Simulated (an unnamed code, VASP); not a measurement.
## One calculation of SrTiO3, two programs

```xyz
5
Lattice="3.9127 0.0000 0.0000 0.0000 3.9127 0.0000 0.0000 0.0000 3.9127" Properties=species:S:1:pos:R:3 pbc="T T T"
Sr    0.0000    0.0000    0.0000
Ti    1.9564    1.9564    1.9564
O     1.9564    0.0000    1.9564
O     1.9564    1.9564    0.0000
O     0.0000    1.9564    1.9564
```

Alike in both runs: task relaxation of cell and atoms; functional PBE; k mesh 8 × 8 × 8; occupations gaussian, width 0.02 eV; no spin polarisation.

```csv
,VASP,unnamed code
version,VASP 6.6.1,unnamed code
potentials or method,"VASP PAW PBE potentials, release 64 (Sr_sv, Ti_sv, O)","scalar-relativistic, plane waves, PAW"
plane-wave cutoff (eV),600,420
valence electrons in the cell,40,40
```

VASP gave:

- gap on the k mesh at the Fermi level, each at its own relaxed structure (eV): 1.81
- relaxed volume (Å³/atom): 12.23
- relaxed length of the cell vector where the two differ most in proportion (Å): 3.940

**Question.** Which values does the unnamed code return?

**Answer.** gap on the k mesh at the Fermi level, each at its own relaxed structure (eV): 1.84; relaxed volume (Å³/atom): 12.20; relaxed length of the cell vector where the two differ most in proportion (Å): 3.936.

Time and hardware:

- unnamed code: 2.7 s of wall time on 8 threads of an Intel Xeon Platinum 8488C (Sapphire Rapids), started by `dft run input.yaml --threads 8 --pin off --max-ram 20480MiB --backend cpu --events-out ev --progress --plain --runs-dir out`.

Each run was timed once on a shared host, so it is rough. The unnamed code's time covers its whole relaxation, of 6 steps. The unnamed code was a development build. These times show the scale of the cost.
